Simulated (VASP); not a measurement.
# Hf (Fm-3m) in VASP: a series of runs, part 2 of 2

VASP 6.6.1. Earlier steps stand in the parts before.

### 3 Relaxation of volume and atoms at fixed shape, PBEsol

This run uses another cell than the first one, of 22.33 Å³/atom.

Input file INCAR:

```
PREC = Accurate ; ENCUT = 600
EDIFF = 1E-7 ; ISMEAR = 1
SIGMA = 0.1 ; LREAL = False
LASPH = True ; NELM = 100
ALGO = Normal ; ISIF = 8
LWAVE = False ; LCHARG = False
GGA = PS ; IBRION = 2
NSW = 80 ; EDIFFG = -0.03
```

Input file KPOINTS:

```
regular mesh
0
Gamma
  5 5 5
```

Input file POSCAR:

```
Hf
1.0
    4.4700000000      0.0000000000      0.0000000000
    0.0000000000      4.4700000000      0.0000000000
    0.0000000000      0.0000000000      4.4700000000
Hf
4
Direct
    0.0000000000      0.0000000000      0.0000000000
    0.0000000000      0.5000000000      0.5000000000
    0.5000000000      0.0000000000      0.5000000000
    0.5000000000      0.5000000000      0.0000000000
```

Potentials or basis: VASP PAW PBE potentials, release 64 (Hf_pv).

Started as:

```sh
$ cat potpaw_PBE.64/Hf_pv/POTCAR > POTCAR
$ mpirun -np 1 vasp_std > vasp.out
```

OUTCAR:

```text
PREC = Accurate
   ENCUT = 600
   EDIFF = 1E-7
   ISMEAR = 1
   LREAL = False
   LASPH = True
   NELM = 100
   ISIF = 8
   GGA = PS
   IBRION = 2
   NSW = 80
   EDIFFG = -0.03

 ion  position               nearest neighbor table
   1  0.000  0.000  0.000-   2 3.16   3 3.16   4 3.16   2 3.16   3 3.16   2 3.16   4 3.16   2 3.16
                             3 3.16   4 3.16   3 3.16   4 3.16
   2  0.000  0.500  0.500-   1 3.16   3 3.16   4 3.16   1 3.16   4 3.16   1 3.16   3 3.16   1 3.16
                             3 3.16   4 3.16   4 3.16   3 3.16
   3  0.500  0.000  0.500-   1 3.16   2 3.16   4 3.16   1 3.16   4 3.16   2 3.16   4 3.16   4 3.16
                             1 3.16   2 3.16   1 3.16   2 3.16
   4  0.500  0.500  0.000-   1 3.16   2 3.16   3 3.16   2 3.16   3 3.16   1 3.16   3 3.16   3 3.16
                             1 3.16   2 3.16   2 3.16   1 3.16

  LATTYP: Found a simple cubic cell.
 ALAT       =     4.4700000000

  Lattice vectors:

 A1 = (   4.4700000000,   0.0000000000,   0.0000000000)
 A2 = (   0.0000000000,   4.4700000000,   0.0000000000)
 A3 = (   0.0000000000,   0.0000000000,   4.4700000000)

Analysis of symmetry for initial positions (statically):
=====================================================================
 Subroutine PRICEL returns following result:

  LATTYP: Found a face centered cubic cell.
 ALAT       =     4.4700000000

  Lattice vectors:

 A1 = (   2.2350000000,  -2.2350000000,   0.0000000000)
 A2 = (   2.2350000000,   0.0000000000,   2.2350000000)
 A3 = (   0.0000000000,  -2.2350000000,   2.2350000000)

   4 primitive cells build up your supercell.

 Routine SETGRP: Setting up the symmetry group for a
 simple cubic supercell.

 Subroutine GETGRP returns: Found 48 space group operations
 (whereof 48 operations were pure point group operations)
 out of a pool of 48 trial point group operations.

The static configuration has the point symmetry O_h .

Analysis of symmetry for dynamics (positions and initial velocities):
[... 113 lines left out ...]
   TEBEG  =    0.0;   TEEND  =   0.0 temperature during run
   PSTRESS=    0.0 pullay stress
   NELECT =      40.0000    total number of electrons
   NUPDOWN=      -1.0000    fix difference up-down
   EMIN   =  10.00;   EMAX   =-10.00  energy-range for DOS
   EFERMI =   0.00;   METHOD = LEGACY
   ISMEAR =     1;   SIGMA  =   0.10  broadening in eV -4-tet -1-fermi 0-gaus
   EFERMI_NEDOS =   21; number of points for ismear=-14 and -15
   IALGO  =     38    algorithm
   IMIX   =      4    mixing-type and parameters
     AMIX     =   0.40;   BMIX     =  1.00
     AMIX_MAG =   1.60;   BMIX_MAG =  1.00
  volume/ion in A,a.u.               =      22.33       150.68
  Fermi-wavevector in a.u.,A,eV,Ry     =   1.252528  2.366934 21.345165  1.568825
  Thomas-Fermi vector in A             =   2.386424
   LORBIT       =      0    0 simple, 1 ext, 2 COOP (PROOUT), +10 PAW based schemes
   GGA     = PS    functional components
   LHFCALC =     F    Hartree Fock is set to
   AEXX    =    0.0000 exact exchange contribution
   IVDW    =     0    specifies the selected vdW correction
   LEPSILON=     F    determine dielectric tensor
   LRPA    =     F    only Hartree local field effects (RPA)
 conjugate gradient relaxation of ions
 non-spin polarized calculation
 Methfessel and Paxton  Order N= 1 SIGMA  =   0.10
  energy-cutoff  :      600.00
  volume of cell :       89.31
 maximum number of plane-waves:      3004
 NGX is ok and might be reduce to    36

--------------------------------------- Ionic step        1  -------------------------------------------

 number of electron      39.9999989 magnetization

 Free energy of the ion-electron system (eV)
  ---------------------------------------------------
  ext. energy  EPLUGINS =         0.00000000
  ---------------------------------------------------
  free energy    TOTEN  =       -41.72324167 eV

  energy without entropy =      -41.73303504  energy(sigma->0) =      -41.72650613

------------------------ aborting loop because EDIFF is reached ----------------------------------------

  FORCE on cell =-STRESS in cart. coord.  units (eV):
  Direction    XX          YY          ZZ          XY          YZ          ZX
  --------------------------------------------------------------------------------------
  -------------------------------------------------------------------------------------
  Total       -2.9248284     -2.9248284     -2.9248284      0.0000000      0.0000000     -0.0000000
  in kB      -52.4672618    -52.4672618    -52.4672618      0.0000000      0.0000000     -0.0000000
  external PRESSURE =     -52.4672618 kB  Pullay stress =       0.0000000 kB
[... 63 lines left out ...]
--------------------------------------- Ionic step        3  -------------------------------------------

 number of electron      40.0000011 magnetization

 Free energy of the ion-electron system (eV)
  ---------------------------------------------------
  ext. energy  EPLUGINS =         0.00000000
  ---------------------------------------------------
  free energy    TOTEN  =       -41.79458411 eV

  energy without entropy =      -41.79977679  energy(sigma->0) =      -41.79631500

 E-fermi :   4.8927     XC(G=0): -11.6185

 val. band max:        4.8496051380   @ k =   0.4000   0.4000   0.0000
 cond. band min:       5.0647336871   @ k =   0.4000   0.4000   0.4000
 fundamental gap:      0.2151285491
 Fermi energy:         4.8927102686

 k-point     1 :       0.0000    0.0000    0.0000
  band No.  band energies     occupation
      1     -25.7464      2.00000
      2     -25.7464      2.00000
      3     -25.7464      2.00000
      4     -25.1890      2.00000
      5     -25.1890      2.00000
      6     -25.1890      2.00000
[... 290 lines left out ...]
  FREE ENERGIE OF THE ION-ELECTRON SYSTEM (eV)
  ---------------------------------------------------
  free  energy   TOTEN  =       -41.7945841100 eV

  energy  without entropy=      -41.7997767890  energy(sigma->0) =      -41.79631500

 reached required accuracy - stopping structural energy minimisation
```

OSZICAR:

```text
N       E                     dE             d eps       ncg     rms          rms(c)
DAV:   1     0.159361850985E+03    0.15936E+03   -0.24697E+04   480   0.178E+03
DAV:   2    -0.328585311859E+02   -0.19222E+03   -0.19053E+03   552   0.380E+02
DAV:   3    -0.429661235862E+02   -0.10108E+02   -0.99313E+01   664   0.484E+01
[... 30 lines left out ...]
DAV:   5    -0.417945643967E+02    0.96471E-03   -0.52495E-03   504   0.385E-01    0.231E-01
DAV:   6    -0.417945871235E+02   -0.22727E-04   -0.13992E-04   584   0.520E-02    0.883E-02
DAV:   7    -0.417945843157E+02    0.28078E-05   -0.70324E-06   528   0.138E-02    0.292E-03
DAV:   8    -0.417945842079E+02    0.10782E-06   -0.25406E-07   400   0.265E-03    0.245E-03
DAV:   9    -0.417945841100E+02    0.97857E-07   -0.18127E-08   280   0.768E-04
   3 F= -.41794584E+02 E0= -.41796315E+02  d E =-.713424E-01
```

Wall time 39 s (1 thread of AMD EPYC 9R45 (Zen 5), shared host); peak memory 0.19 GiB.

What came out:

```
Free energy                           : -41.7946 eV
Relaxed volume                        : 21.29 Å³/atom
Relaxed cell                          : a = 4.400 Å, b = 4.400 Å, c = 4.400 Å, α = 90.00°, β = 90.00°, γ = 90.00°
Space group after relaxing (to 0.1 Å) : Fm-3m (No. 225)
Energy gained by relaxing             : 17.8 meV/atom
Ionic steps                           : 3
Pressure after relaxing               : -0.1 GPa
Band gap on the k mesh                : zero (bands 20 and 21 overlap by 1.67 eV)
```

Step by step:
```tsv
step	energy change (eV)	largest force (eV/Å)	pressure (GPa)	volume (Å³)
1	0.0000	0.0000	-5.25	89.31
2	0.0442	0.0000	7.83	80.19
3	-0.0713	0.0000	-0.05	85.18
```

Final structure:
```
CELL_PARAMETERS angstrom
4.39993 0.00000 0.00000
0.00000 4.39993 0.00000
0.00000 0.00000 4.39993
ATOMIC_POSITIONS crystal
Hf 0.00000 0.00000 0.00000
Hf 0.00000 0.50000 0.50000
Hf 0.50000 0.00000 0.50000
Hf 0.50000 0.50000 0.00000
```

Caveat: the PAW data sets were made with another functional, which shifts forces and pressure a little; spin-orbit coupling is left out, which moves the levels of the heavy elements.

The gap in the log of VASP goes by the Fermi energy; the results here count the filled bands.